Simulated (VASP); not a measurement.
YN: single point with PBE

The system is YN.

```xyz
2
Lattice="0.0000 2.6257 2.6257 2.6257 0.0000 2.6257 2.6257 2.6257 0.0000" Properties=species:S:1:pos:R:3 pbc="T T T"
Y     0.0000    0.0000    0.0000
N     3.9386    3.9386    3.9386
```

```yaml
Program: VASP 6.6.1
Task: single point
Functional: PBE
Potentials_or_basis: VASP PAW PBE potentials, release 64 (Y_sv, N)
Cutoff: 600 eV
k_mesh: 6 × 6 × 6
Occupations: gaussian, width 0.01 eV
Spin: no spin polarisation
```

```
Pressure               : 1.5 GPa
Band gap on the k mesh : 2.09 eV, indirect (least direct gap 2.25 eV)
```

Levels at points of the mesh, in eV from the valence-band top:
```
           k point  band 6  band 7  band 8  band 9  band 10  band 11
(0.00, 0.00, 0.00)   -1.57   -1.57   -1.57    2.09     5.49     5.49
(0.50, 0.00, 0.00)   -1.53   -1.07   -1.07    4.35     5.80     5.80
(0.50, 0.50, 0.00)   -2.63   -0.02   -0.02    2.32     5.21     7.06
```

Run time: 10 s on 1 thread of Intel(R) Xeon(R) 6975P-C (Granite Rapids), with other jobs on the host, peak memory 0.18 GiB.

A k mesh can miss the band edges. PBE gaps usually lie below the measured ones, often by a third to a half.
